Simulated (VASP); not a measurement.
The system is BeB2N.

```
Be B N
1.0
     1.89997   -1.52240    0.00000
     1.89997    1.52240    0.00000
    -1.14280    0.00000    5.45516
Be B N
1 2 1
Direct
  0.00000 0.00000 0.00000
  0.00000 0.50000 0.50000
  0.50000 0.00000 0.50000
  0.50000 0.50000 0.50000
```

- Program: VASP 6.6.1
- Task: relaxation of cell and atoms
- Functional: PBE
- Potentials or basis: VASP PAW PBE potentials, release 64 (Be, B, N)
- Cutoff: 600 eV
- k mesh: 8 × 8 × 4
- Occupations: gaussian, width 0.1 eV
- Spin: no spin polarisation

At the start: pressure 141.6 GPa; volume 7.89 Å³/atom.

Task: Where does the relaxation end?

Result: Over 58 steps the energy falls by 2524.6 meV/atom and the volume is 6.82 Å³/atom (-13.6 %); space group C2/m (No. 12, to 0.05 Å).

The path:
| step | energy change (eV) | largest force (eV/Å) | pressure (GPa) | volume (Å³) |
| --- | --- | --- | --- | --- |
| 1 | 0.0000 | 0.0000 | 141.56 | 31.56 |
| 3 | -7.2020 | 0.0000 | -6.27 | 48.50 |
| 5 | -7.2162 | 0.0000 | -3.42 | 47.50 |
| 7 | -8.2774 | 0.0000 | 0.15 | 43.44 |
| 9 | -8.2928 | 0.0000 | -0.76 | 43.85 |
| 11 | -8.5863 | 0.0000 | -7.77 | 41.06 |
| 13 | -8.8544 | 0.0000 | -10.55 | 39.37 |
| 15 | -9.1694 | 0.0000 | -8.95 | 36.27 |
| 17 | -9.2001 | 0.0000 | -6.56 | 35.69 |
| 19 | -9.2259 | 0.0000 | -3.70 | 35.10 |
| 21 | -9.2448 | 0.0000 | 0.26 | 34.52 |
| 23 | -9.2512 | 0.0000 | -0.17 | 34.55 |
| 25 | -9.2703 | 0.0000 | -1.90 | 34.65 |
| 27 | -9.2784 | 0.0000 | -2.98 | 34.67 |
| 29 | -9.2820 | 0.0000 | -3.15 | 34.66 |
| 31 | -9.2988 | 0.0000 | -3.93 | 34.58 |
| 33 | -9.3566 | 0.0000 | -7.08 | 34.11 |
| 35 | -9.3792 | 0.0000 | -8.07 | 33.88 |
| 37 | -9.4611 | 0.0000 | -9.74 | 33.08 |
| 39 | -9.4531 | 0.0000 | -7.65 | 27.90 |
| 41 | -9.6688 | 0.0000 | -12.01 | 29.74 |
| 43 | -9.7266 | 0.0000 | -9.39 | 29.77 |
| 45 | -9.8921 | 0.0000 | 0.97 | 27.49 |
| 47 | -10.0433 | 0.0000 | -5.91 | 28.43 |
| 49 | -10.0528 | 0.0000 | -6.12 | 28.55 |
| 51 | -10.0769 | 0.0000 | 0.94 | 27.68 |
| 53 | -10.0934 | 0.0000 | 1.19 | 26.99 |
| 55 | -10.0971 | 0.0000 | 0.95 | 27.18 |
| 57 | -10.0980 | 0.0000 | -0.47 | 27.33 |
| 58 | -10.0984 | 0.0000 | -0.12 | 27.28 |

Final structure:
```yaml
crystal:
  lattice:
    - [2.72730, -1.72525, 0.89903]
    - [2.72730, 1.72525, 0.89903]
    - [-0.90174, 0.00000, 2.60171]
  atoms:
    - { symbol: Be, position: [0.00000, 0.00000, 0.00000] }
    - { symbol: B, position: [0.00000, 0.50000, 0.50000] }
    - { symbol: B, position: [0.50000, 0.00000, 0.50000] }
    - { symbol: N, position: [0.50000, 0.50000, 0.50000] }
```

The PBE cell relaxation behind this (4 atoms in its input) took 22 min of wall time on one MPI rank of AMD EPYC 7R13. Launch command: `mpirun -np 1 vasp_std > vasp.out`. The host was shared with other jobs.
